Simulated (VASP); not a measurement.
# Cr (I4_1/amd) in VASP: notebook, part 2 of 2

VASP 6.6.1. The steps go on from the part before.

### Step 4. Single point, PBE, collinear spin, ferromagnetic start

This run uses another cell than the first one, of 13.43 Å³/atom, 1.087 times its volume.

Contents of INCAR:

```
ALGO = Normal ; EDIFF = 1E-6
ENCUT = 520 ; GGA = PE
ISIF = 2 ; ISMEAR = 0
ISPIN = 2 ; LASPH = T
LCHARG = F ; LMAXMIX = 4
LORBIT = 11 ; LREAL = F
LWAVE = F ; MAGMOM = 3 3
NBANDS = 23 ; NELM = 150
PREC = Accurate ; SIGMA = 0.1
```

Contents of KPOINTS:

```
k-points
0
Gamma
  8 8 8
```

Contents of POSCAR:

```
Cr
1.0
   -2.3090310874      2.3090310874      1.2596190817
    2.3090310874     -2.3090310874      1.2596190817
    2.3090310874      2.3090310874     -1.2596190817
Cr
2
Direct
    0.0000000000      0.0000000000      0.0000000000
    0.7500000000      0.2500000000      0.5000000000
```

Potentials or basis: VASP PAW PBE potentials, release 64 (Cr_pv).

Launch:

```
$ cat potpaw_PBE.64/Cr_pv/POTCAR > POTCAR
$ mpirun -np 1 vasp_std > vasp.out
```

OUTCAR:

```text
EDIFF = 1E-6
   ENCUT = 520
   GGA = PE
   ISIF = 2
   ISMEAR = 0
   ISPIN = 2
   LASPH = T
   LORBIT = 11
   LREAL = F
   NELM = 150
   PREC = Accurate

 ion  position               nearest neighbor table
   1  0.000  0.000  0.000-   2 2.39   2 2.39   2 2.39   2 2.39   2 2.98   2 2.98   2 2.98   2 2.98

   2  0.750  0.250  0.500-   1 2.39   1 2.39   1 2.39   1 2.39   1 2.98   1 2.98   1 2.98   1 2.98

  LATTYP: Found a body centered tetragonal cell.
 ALAT       =     4.6180621748
 C/A-ratio  =     0.5455184595

  Lattice vectors:

 A1 = (  -2.3090310874,   2.3090310874,   1.2596190817)
 A2 = (   2.3090310874,  -2.3090310874,   1.2596190817)
 A3 = (   2.3090310874,   2.3090310874,  -1.2596190817)

Analysis of symmetry for initial positions (statically):
=====================================================================
 Subroutine PRICEL returns:
 Original cell was already a primitive cell.

 Routine SETGRP: Setting up the symmetry group for a
[... 819 lines left out ...]
     23      23.7783      0.00000

 [... further k-points ...]

 spin component 2

 k-point     1 :       0.0000    0.0000    0.0000
  band No.  band energies     occupation
      1     -34.2614      1.00000
      2     -34.2614      1.00000
      3     -33.6529      1.00000
      4     -33.6431      1.00000
      5     -33.5756      1.00000
      6     -33.5756      1.00000
[... 613 lines left out ...]
     22      17.0135      0.00000
     23      23.7784      0.00000

 [... further k-points ...]
[... 5 lines left out ...]
  --------------------------------------------------------------------------------------
  -------------------------------------------------------------------------------------
  Total       -2.5028008     -2.5028008     -2.4441178      0.0000000     -0.0000000      0.0000000
  in kB     -149.2719085   -149.2719085   -145.7719416      0.0000000     -0.0000000      0.0000000
  external PRESSURE =    -148.1052529 kB  Pullay stress =       0.0000000 kB

 VOLUME and BASIS-vectors are now :
 -----------------------------------------------------------------------------
  energy-cutoff  :      520.00
  volume of cell :       26.86
      direct lattice vectors                 reciprocal lattice vectors
    -2.309031087  2.309031087  1.259619082     0.000000000  0.216541043  0.396945400
     2.309031087 -2.309031087  1.259619082     0.216541043  0.000000000  0.396945400
     2.309031087  2.309031087 -1.259619082     0.216541043  0.216541043  0.000000000

 POSITION                                       TOTAL-FORCE (eV/Angst)
 -----------------------------------------------------------------------------------
      0.00000      0.00000      0.00000        -0.000000     -0.000000      0.000000
      0.00000      2.30903      0.62981         0.000000      0.000000     -0.000000
 -----------------------------------------------------------------------------------
    total drift:                               -0.000000      0.000000      0.000000

  FREE ENERGIE OF THE ION-ELECTRON SYSTEM (eV)
  ---------------------------------------------------
  free  energy   TOTEN  =       -17.4613791148 eV

  energy  without entropy=      -17.4477654676  energy(sigma->0) =      -17.45457229

 total charge

# of ion       s       p       d       tot
------------------------------------------
    1        0.406   6.288   4.223  10.918
    2        0.406   6.288   4.223  10.918
--------------------------------------------------
tot          0.813  12.577   8.446  21.835

 magnetization (x)

# of ion       s       p       d       tot
------------------------------------------
    1       -0.000   0.000   0.000   0.000
    2       -0.000   0.000   0.000   0.000
--------------------------------------------------
tot         -0.000   0.000   0.000   0.000
```

stdout:

```text
POSCAR found type information on POSCAR Cr
 POSCAR found :  1 types and       2 ions
 scaLAPACK will be used
 LDA part: xc-table for (Slater+PW92), standard interpolation
 POSCAR, INCAR and KPOINTS ok, starting setup
 FFT: planning ... GRIDC
 FFT: planning ... GRID_SOFT
 FFT: planning ... GRID
 WAVECAR not read
 entering main loop
```

Wall time 68 s (1 thread of Intel Xeon Platinum 8488C (Sapphire Rapids), shared host); peak memory 0.19 GiB.

Results:

```
Free energy                                           : -17.4614 eV
Pressure                                              : -14.8 GPa
Band gap on the k mesh                                : zero (filled and empty bands overlap)
Net moment                                            : 0.00 μB per cell
Valence electrons inside the program's atomic spheres : Cr 10.92
```

Stress tensor (GPa, compression positive):
```
-14.93   0.00   0.00
  0.00 -14.93   0.00
  0.00   0.00 -14.58
```

Caveat: the starting moments collapsed, and a magnetic state may lie lower.

### Step 5. Single point, PBE

Contents of INCAR:

```
PREC     = Accurate       # precision mode
ENCUT    = 520            # plane-wave cutoff, eV
EDIFF    = 1E-7           # SCF threshold, eV
ISMEAR   = 0              # smearing method
SIGMA    = 0.1            # smearing width, eV
LREAL    = F              # projectors in reciprocal space
LASPH    = T              # aspherical terms in the spheres
NELM     = 60             # most SCF steps
ALGO     = Fast           # electronic algorithm
ISIF     = 2              # what is computed and relaxed
LWAVE    = F              # write WAVECAR
LCHARG   = T              # write CHGCAR
GGA      = PE             # functional
LELF     = T              # ELF
LVHAR    = T            
NBANDS   = 19             # bands
```

Contents of KPOINTS:

```
Automatic mesh
0
Gamma
  26 26 26
```

Contents of POSCAR:

```
Cr
1.0
   -2.2484542033      2.2484542033      1.2202173251
    2.2484542033     -2.2484542033      1.2202173251
    2.2484542033      2.2484542033     -1.2202173251
Cr
2
Direct
    0.0000000000      0.0000000000      0.0000000000
    0.7500000000      0.2500000000      0.5000000000
```

Launch:

```
$ cat potpaw_PBE.64/Cr_pv/POTCAR > POTCAR
$ mpirun -np 1 vasp_std > vasp.out
```

Run time: 24 min. Hardware: 1 thread of Oxide Virtual Turin-like, shared host; peak memory 0.54 GiB.

It converged, with:

```yaml
Free_energy: -17.5838 eV
Pressure: -0.3 GPa
Band_gap_on_the_k_mesh: zero (band 12 reaches 11.25 eV, above the bottom of band 13 at 9.40 eV)
```

Stress tensor (GPa, compression positive):
```
-0.17  0.00  0.00
 0.00 -0.17  0.00
 0.00  0.00 -0.44
```

Levels at points of the mesh, in eV from the Fermi level:
```
           k point  band 9  band 10  band 11  band 12  band 13  band 14  band 15  band 16
(0.00, 0.00, 0.00)   -2.77    -2.33    -1.73     1.04     1.04     1.08     1.08     2.51
(0.50, 0.00, 0.00)   -2.53    -1.79    -0.36    -0.20     0.08     1.19     2.04     2.07
(0.50, 0.50, 0.00)   -2.22    -2.22    -1.07    -1.07     0.66     0.66     1.70     1.70
(0.50, 0.50, 0.50)   -1.70    -1.70    -0.42    -0.42     0.58     0.58     1.30     1.30
```

Caveat: the run has no spin polarisation.

### Step 6. Overview

```tsv
task	cell	k mesh	cutoff (eV)	gap on the mesh (eV)	pressure (GPa)
single point	a = 3.404 Å, angles 97.4, 97.4, 137.8°, 2 atoms	8 × 8 × 8	520	none	-0.2
relaxation of cell and atoms	relaxed from a = 3.500 Å, angles 97.4, 97.4, 137.8°, 2 atoms	8 × 8 × 8	600	none	0.0
single point	a = 3.406 Å, angles 97.4, 97.4, 138.0°, 2 atoms	26 × 26 × 26	520	none	-0.3
```

Alike in all rows: level PBE; potentials or basis VASP PAW PBE potentials, release 64 (Cr_pv); no spin polarisation; smearing gaussian 0.1 eV.

Caveats: some runs use coarse meshes; the run has no spin polarisation.

Absolute energies hang on the potentials; compare differences alone.
